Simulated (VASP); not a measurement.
A run of VASP 6.6.1 is set up as follows.

Contents of INCAR:

```
PREC = Accurate ; ENCUT = 600
EDIFF = 1E-7 ; ISMEAR = 0
SIGMA = 0.02 ; LREAL = F
LASPH = T ; NELM = 120
ALGO = Normal ; ISIF = 3
LWAVE = F ; LCHARG = F
GGA = PE ; IBRION = 2
NSW = 100 ; EDIFFG = -0.002
GGA_COMPAT = F ; NELMIN = 4
```

The input KPOINTS:

```
regular mesh
0
Gamma
  6 6 6
```

File POSCAR:

```
BaZrO3
1.0
    4.2123871500      0.0000000000      0.0000000000
    0.0000000000      4.2123871500      0.0000000000
    0.0000000000      0.0000000000      4.2123871500
Ba Zr O
1 1 3
Direct
    0.0000000000      0.0000000000      0.0000000000
    0.5000000000      0.5000000000      0.5000000000
    0.5000000000      0.0000000000      0.5000000000
    0.5000000000      0.5000000000      0.0000000000
    0.0000000000      0.5000000000      0.5000000000
```

Potentials or basis: VASP PAW PBE potentials, release 64 (Ba_sv, Zr_sv, O).

Launch:

```sh
$ cat potpaw_PBE.64/Ba_sv/POTCAR potpaw_PBE.64/Zr_sv/POTCAR potpaw_PBE.64/O/POTCAR > POTCAR
$ mpirun -np 1 vasp_std > vasp.out
```

Problem. What does it give for the relaxed cell?

Solution. a = 4.235 Å, b = 4.235 Å, c = 4.235 Å, α = 90.00°, β = 90.00°, γ = 90.00°.

Problem. What does it give for the space group after relaxing (to 0.1 Å)?

Solution. Pm-3m (No. 221).

Problem. What does it give for the band gap on the k mesh?

Solution. 3.12 eV (least direct gap 3.38 eV).

Step by step:
```tsv
step	energy change (eV)	largest force (eV/Å)	pressure (GPa)	volume (Å³)
1	0.0000	0.0000	2.45	74.75
2	0.0012	0.0000	-2.45	77.24
3	-0.0090	0.0000	0.00	75.94
```

Caveat: spin-orbit coupling is left out, which moves the levels of the heavy elements. A k mesh can miss the band edges.

Timing: the PBE cell relaxation behind this (5 atoms in its input) took 2.2 min (wall time) on one MPI rank of Intel Xeon Platinum 8259CL (Skylake/Cascade Lake). The host was shared with other jobs, which can slow a run.
